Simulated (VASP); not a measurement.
Input of a VASP 6.6.1 run:

INCAR

```
PREC = Accurate ; ENCUT = 520
EDIFF = 1E-6 ; ISMEAR = 0
SIGMA = 0.03 ; LREAL = False
LASPH = True ; NELM = 100
ALGO = Normal ; ISIF = 2
LWAVE = False ; LCHARG = False
GGA = PS ; NBANDS = 9
```

File KPOINTS:

```
regular mesh
0
Gamma
  24 24 24
```

POSCAR

```
Se
1.0
   -1.4131868821      1.4131868821      1.4131868821
    1.4131868821     -1.4131868821      1.4131868821
    1.4131868821      1.4131868821     -1.4131868821
Se
1
Direct
    0.0000000000      0.0000000000      0.0000000000
```

Potentials or basis: VASP PAW PBE potentials, release 64 (Se).

The run is started by

```bash
$ cat potpaw_PBE.64/Se/POTCAR > POTCAR
$ mpirun -np 1 vasp_std > vasp.out
```

Problem. Predict the band gap on the k mesh.

Solution. Zero (bands 3 and 4 overlap by 15.63 eV).

Problem. Predict the pressure.

Solution. 150.6 GPa.

Caveat: the cell stands under pressure; the PAW data sets were made with another functional, which shifts forces and pressure a little.

Run time: the PBEsol single point behind this took 22 s of wall time on one MPI rank of Intel Xeon Platinum 8259CL (Skylake/Cascade Lake). The host was shared with other jobs, which can slow a run.
